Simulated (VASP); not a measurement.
# InP (I-4m2) in VASP: single point with HSE06

Aim: the single point of InP with HSE06.

Everything below comes from runs of VASP 6.6.1. Logs are shortened: lines on timing, memory, paths and dates and some standing lists are left out, and cuts for length are marked.

### 1 The cell of the first run

The structure is tetragonal, space group I-4m2 (No. 119). Conventional cell: a = 4.303 Å, b = 4.303 Å, c = 5.706 Å, α = 90.00°, β = 90.00°, γ = 90.00°. Within 3.4 Å of In (site symmetry -4m2) lie 4 P at 2.58 Å. Within 3.4 Å of P (site symmetry -4m2) lie 4 In at 2.58 Å.

### 2 Single point, HSE06 (epitaxial xy strain +3.0%)

Contents of POSCAR:

```
InP
1.0
    0.0000000000      3.0424012683      2.8530071196
    3.0424012683      0.0000000000      2.8530071196
    3.0424012683      3.0424012683      0.0000000000
In P
1 1
Direct
    0.0000000000      0.0000000000      0.0000000000
    0.2500000000      0.2500000000      0.2500000000
```

Contents of INCAR.step1:

```
SYSTEM = InP
PREC = Accurate ; ENCUT = 520
EDIFF = 1E-5 ; ISMEAR = 0
SIGMA = 0.01 ; LREAL = .FALSE.
LASPH = .TRUE. ; NELM = 100
ALGO = Normal ; ISIF = 2
LWAVE = .TRUE. ; LCHARG = .FALSE.
GGA = PE ; NBANDS = 16
KPAR = 2
```

Contents of INCAR.step2:

```
SYSTEM = InP
PREC = Accurate ; ENCUT = 520
EDIFF = 1E-6 ; ISMEAR = 0
SIGMA = 0.01 ; LREAL = .FALSE.
LASPH = .TRUE. ; NELM = 100
ALGO = Normal ; ISIF = 2
LWAVE = .FALSE. ; LCHARG = .FALSE.
GGA = PE ; LHFCALC = .TRUE.
HFSCREEN = 0.2079 ; PRECFOCK = Normal
ISTART = 1 ; NBANDS = 16
KPAR = 2
```

Contents of KPOINTS:

```
Automatic mesh
0
G
  6 6 6
  0 0 0
```

Potentials or basis: VASP PAW PBE potentials, release 64 (In_d, P).

Launch:

```sh
$ cat potpaw_PBE.64/In_d/POTCAR potpaw_PBE.64/P/POTCAR > POTCAR
$ cp INCAR.step1 INCAR
$ mpirun -np 2 vasp_std > vasp.out
$ cp INCAR.step2 INCAR
$ mpirun -np 2 vasp_std > vasp.out
```

OUTCAR:

```text
SYSTEM = InP
   PREC = Accurate
   ENCUT = 520
   EDIFF = 1E-6
   ISMEAR = 0
   LREAL = .FALSE.
   LASPH = .TRUE.
   NELM = 100
   ISIF = 2
   GGA = PE
   LHFCALC = .TRUE.
   HFSCREEN = 0.2079
   PRECFOCK = Normal
   ISTART = 1

 ion  position               nearest neighbor table
   1  0.000  0.000  0.000-   2 2.58   2 2.58   2 2.58   2 2.58
   2  0.250  0.250  0.250-   1 2.58   1 2.58   1 2.58   1 2.58

  LATTYP: Found a body centered tetragonal cell.
 ALAT       =     4.3026051358
 C/A-ratio  =     1.3261765975

  Lattice vectors:

 A1 = (   0.0000000000,  -3.0424012683,  -2.8530071196)
 A2 = (   0.0000000000,   3.0424012683,  -2.8530071196)
 A3 = (   3.0424012683,   0.0000000000,   2.8530071196)

Analysis of symmetry for initial positions (statically):
=====================================================================
 Subroutine PRICEL returns:
 Original cell was already a primitive cell.

 Routine SETGRP: Setting up the symmetry group for a
 body centered tetragonal supercell.

 Subroutine GETGRP returns: Found  8 space group operations
 (whereof  8 operations were pure point group operations)
 out of a pool of 16 trial point group operations.

The static configuration has the point symmetry D_2d.

Analysis of symmetry for dynamics (positions and initial velocities):
=====================================================================
 Subroutine PRICEL returns:
 Original cell was already a primitive cell.

 Routine SETGRP: Setting up the symmetry group for a
 body centered tetragonal supercell.

 Subroutine GETGRP returns: Found  8 space group operations
 (whereof  8 operations were pure point group operations)
 out of a pool of 16 trial point group operations.

The dynamic configuration has the point symmetry D_2d.

 Subroutine INISYM returns: Found  8 space group operations
 (whereof  8 operations are pure point group operations),
 and found     1 'primitive' translations

----------------------------------------------------------------------------------------

                                     Primitive cell

  volume of cell :      52.8160

  direct lattice vectors                    reciprocal lattice vectors
     0.000000000  3.042401268  2.853007120    -0.164343870  0.164343870  0.175253681
     3.042401268  0.000000000  2.853007120     0.164343870 -0.164343870  0.175253681
     3.042401268  3.042401268  0.000000000     0.164343870  0.164343870 -0.175253681

  length of vectors
     4.170833862  4.170833862  4.302605136     0.291087046  0.291087046  0.291087046

  position of ions in fractional coordinates (direct lattice)
     0.000000000  0.000000000  0.000000000
     0.250000000  0.250000000  0.250000000

  ion indices of the primitive-cell ions
   primitive index   ion index
                 1           1
                 2           2

----------------------------------------------------------------------------------------

 KPOINTS: Automatic mesh

Automatic generation of k-mesh.
 Grid dimensions read from file:
 generate k-points for:    6    6    6

 Generating k-lattice:

  Cartesian coordinates                     Fractional coordinates (reciprocal lattice)
    -0.027390645  0.027390645  0.029208947     0.166666667  0.000000000  0.000000000
     0.027390645 -0.027390645  0.029208947     0.000000000  0.166666667  0.000000000
     0.027390645  0.027390645 -0.029208947    -0.000000000 -0.000000000  0.166666667

  Length of vectors
     0.048514508  0.048514508  0.048514508

  Shift w.r.t. Gamma in fractional coordinates (k-lattice)
     0.000000000  0.000000000  0.000000000

 Subroutine IBZKPT returns following result:
 ===========================================

 Found     30 irreducible k-points:

 Following reciprocal coordinates:
            Coordinates               Weight
  0.000000  0.000000  0.000000      1.000000
  0.166667  0.000000  0.000000      8.000000
  0.333333 -0.000000  0.000000      8.000000
  0.500000  0.000000  0.000000      4.000000
  0.166667  0.166667  0.000000      2.000000
  0.333333  0.166667  0.000000      8.000000
[... 16 lines left out ...]
  0.333333  0.000000  0.333333      4.000000
  0.500000  0.000000  0.333333     16.000000
 [... further k-points ...]
   k-points           NKPTS =     30   k-points in BZ     NKDIM =    216   number of bands    NBANDS=     16
   number of dos      NEDOS =    301   number of ions     NIONS =      2
   total plane-waves  NPLWV =  32768
   dimension x,y,z NGX =    32 NGY =   32 NGZ =   32
   dimension x,y,z NGXF=    64 NGYF=   64 NGZF=   64
   ions per type =               1   1
   NGX,Y,Z   is equivalent  to a cutoff of  12.75, 12.75, 12.36 a.u.
   NGXF,Y,Z  is equivalent  to a cutoff of  25.51, 25.51, 24.73 a.u.
 SYSTEM =  InP
   PREC   = accura    normal or accurate (medium, high low for compatibility)
   ISTART =      1    job   : 0-new  1-cont  2-samecut
   ICHARG =      0    charge: 1-file 2-atom 10-const
   ISPIN  =      1    spin polarized calculation?
   LNONCOLLINEAR =      F non collinear calculations
   LSORBIT =      F    spin-orbit coupling
   LASPH  =      T    aspherical Exc in radial PAW
   ENCUT  =  520.0 eV  38.22 Ry    6.18 a.u.   7.75  7.75  8.00*2*pi/ulx,y,z
   NELM   =    100;   NELMIN=  2; NELMDL=  0     # of ELM steps
   EDIFF  = 0.1E-05   stopping-criterion for ELM
   LREAL  =      F    real-space projection
   EDIFFG = 0.1E-04   stopping-criterion for IOM
   NSW    =      0    number of steps for IOM
   IBRION =     -1    ionic relax: 0-MD 1-quasi-New 2-CG
   NFREE  =      0    steps in history (QN), initial steepest desc. (CG)
   ISIF   =      2    stress and relaxation
   ISYM   =      3    0-nonsym 1-usesym 2-fastsym
   POTIM  = 0.5000    time-step for ionic-motion
   TEBEG  =    0.0;   TEEND  =   0.0 temperature during run
   PSTRESS=    0.0 pullay stress
   NELECT =      18.0000    total number of electrons
   NUPDOWN=      -1.0000    fix difference up-down
   EMIN   =  10.00;   EMAX   =-10.00  energy-range for DOS
   EFERMI =   0.00;   METHOD = LEGACY
   ISMEAR =     0;   SIGMA  =   0.01  broadening in eV -4-tet -1-fermi 0-gaus
   EFERMI_NEDOS =   21; number of points for ismear=-14 and -15
   IALGO  =     38    algorithm
   IMIX   =      1    mixing-type and parameters
     AMIX     =   0.40;   BMIX     =  1.00
     AMIX_MAG =   1.60;   BMIX_MAG =  1.00
  volume/ion in A,a.u.               =      26.41       178.21
  Fermi-wavevector in a.u.,A,eV,Ry     =   1.143520  2.160939 17.791491  1.307638
  Thomas-Fermi vector in A             =   2.280215
   LORBIT       =      0    0 simple, 1 ext, 2 COOP (PROOUT), +10 PAW based schemes
   GGA     = PE    functional components
   LHFCALC =     T    Hartree Fock is set to
   PRECFOCK=normal    Normal, Fast or Accurate (Low or Medium for compatibility)
   ENCUT4O =  -1.0   cutoff for four orbital integrals eV
   NKREDX  =     1    reduce k-point grid by
   NKREDY  =     1    reduce k-point grid by
   NKREDZ  =     1    reduce k-point grid by
   AEXX    =    0.2500 exact exchange contribution
   HFSCREEN=    0.2079 screening length (either q_TF or 0.3 A-1)
   HFSCREENC=   0.2079 screening length for correlation (either q_TF or 0.3 A-1)
   ENCUTFOCK=  -1.0 apply spherical cutoff to Coloumb kernel
   IVDW    =     0    specifies the selected vdW correction
   LEPSILON=     F    determine dielectric tensor
   LRPA    =     F    only Hartree local field effects (RPA)
 non-spin polarized calculation
 Gauss-broadening in eV      SIGMA  =   0.01
  energy-cutoff  :      520.00
  volume of cell :       52.82
 maximum number of plane-waves:      1436
  NGX = 24; NGY = 24; NGZ = 24

 number of electron      18.0000003 magnetization

 Free energy of the ion-electron system (eV)
  ---------------------------------------------------
  ext. energy  EPLUGINS =         0.00000000
  ---------------------------------------------------
  free energy    TOTEN  =        -9.95713355 eV

  energy without entropy =       -9.95713355  energy(sigma->0) =       -9.95713355

 E-fermi :   4.5336     XC(G=0):  -7.5679

 val. band max:        4.4474188546   @ k =   0.0000   0.0000   0.0000
 cond. band min:       5.4432399618   @ k =   0.0000   0.0000   0.0000
 fundamental gap:      0.9958211072
 Fermi energy:         4.5335726715

 k-point     1 :       0.0000    0.0000    0.0000
  band No.  band energies     occupation
      1     -11.5626      2.00000
      2     -11.5626      2.00000
      3     -11.5363      2.00000
      4     -11.4256      2.00000
      5     -11.4101      2.00000
      6      -8.1314      2.00000
[... 8 lines left out ...]
     15      14.1625      0.00000
     16      15.0494      0.00000

 k-point     2 :       0.1667    0.0000    0.0000
  band No.  band energies     occupation
      1     -11.5802      2.00000
      2     -11.5516      2.00000
      3     -11.5330      2.00000
      4     -11.4264      2.00000
      5     -11.4082      2.00000
      6      -7.8164      2.00000
[... 8 lines left out ...]
     15      13.8553      0.00000
     16      14.7706      0.00000

 k-point     3 :       0.3333   -0.0000    0.0000
  band No.  band energies     occupation
      1     -11.6249      2.00000
      2     -11.5340      2.00000
      3     -11.5183      2.00000
      4     -11.4245      2.00000
      5     -11.3996      2.00000
      6      -7.0081      2.00000
[... 8 lines left out ...]
     15      14.3537      0.00000
     16      14.5212      0.00000

 k-point     4 :       0.5000    0.0000    0.0000
  band No.  band energies     occupation
      1     -11.6472      2.00000
      2     -11.5278      2.00000
      3     -11.5125      2.00000
      4     -11.4210      2.00000
      5     -11.3925      2.00000
      6      -6.4224      2.00000
[... 8 lines left out ...]
     15      15.6834      0.00000
     16      16.2078      0.00000
[... 324 lines left out ...]
 k-point    22 :      -0.3333    0.5000    0.1667
  band No.  band energies     occupation
      1     -11.6862      2.00000
      2     -11.4935      2.00000
      3     -11.4743      2.00000
      4     -11.4548      2.00000
      5     -11.3852      2.00000
      6      -5.6394      2.00000
[... 8 lines left out ...]
     15      16.6136      0.00000
     16      17.2491      0.00000

 k-point    23 :       0.3333    0.0000    0.3333
  band No.  band energies     occupation
      1     -11.6744      2.00000
      2     -11.4899      2.00000
      3     -11.4820      2.00000
      4     -11.4423      2.00000
      5     -11.3998      2.00000
      6      -6.6708      2.00000
[... 8 lines left out ...]
     15      15.6557      0.00000
     16      18.6187      0.00000

 k-point    24 :       0.5000    0.0000    0.3333
  band No.  band energies     occupation
      1     -11.6869      2.00000
      2     -11.4845      2.00000
      3     -11.4749      2.00000
      4     -11.4413      2.00000
      5     -11.3989      2.00000
      6      -6.0370      2.00000
[... 8 lines left out ...]
     15      16.0588      0.00000
     16      17.3897      0.00000

 [... further k-points ...]

------------------------ aborting loop because EDIFF is reached ----------------------------------------

  FORCE on cell =-STRESS in cart. coord.  units (eV):
  Direction    XX          YY          ZZ          XY          YZ          ZX
  --------------------------------------------------------------------------------------
  -------------------------------------------------------------------------------------
  Total       -0.9739628     -0.9739628     -0.0728360      0.0000000     -0.0000000      0.0000000
  in kB      -29.5452113    -29.5452113     -2.2094853      0.0000000     -0.0000000      0.0000000
  external PRESSURE =     -20.4333026 kB  Pullay stress =       0.0000000 kB

 VOLUME and BASIS-vectors are now :
 -----------------------------------------------------------------------------
  energy-cutoff  :      520.00
  volume of cell :       52.82
      direct lattice vectors                 reciprocal lattice vectors
     0.000000000  3.042401268  2.853007120    -0.164343870  0.164343870  0.175253681
     3.042401268  0.000000000  2.853007120     0.164343870 -0.164343870  0.175253681
     3.042401268  3.042401268  0.000000000     0.164343870  0.164343870 -0.175253681

 POSITION                                       TOTAL-FORCE (eV/Angst)
 -----------------------------------------------------------------------------------
      0.00000      0.00000      0.00000         0.000000      0.000000      0.000000
      1.52120      1.52120      1.42650        -0.000000     -0.000000     -0.000000
 -----------------------------------------------------------------------------------
    total drift:                               -0.000001      0.000001     -0.000001

  FREE ENERGIE OF THE ION-ELECTRON SYSTEM (eV)
  ---------------------------------------------------
  free  energy   TOTEN  =        -9.9571335481 eV

  energy  without entropy=       -9.9571335481  energy(sigma->0) =       -9.95713355
```

Run time: 17 min. Hardware: 2 MPI ranks of Intel Xeon 6975P-C (Granite Rapids), shared host; peak memory 0.3 GiB.

Results:

```
Free energy            : -9.9571 eV
Pressure               : -2.0 GPa
Band gap on the k mesh : 1.00 eV
```

Stress tensor (GPa, compression positive):
```
-2.95  0.00  0.00
 0.00 -2.95  0.00
 0.00  0.00 -0.22
```

Caveat: the cell differs from its parent crystal (epitaxial xy strain +3.0%); the PAW data sets were made with another functional, which shifts forces and pressure a little; spin-orbit coupling is left out, which moves the levels of the heavy elements.
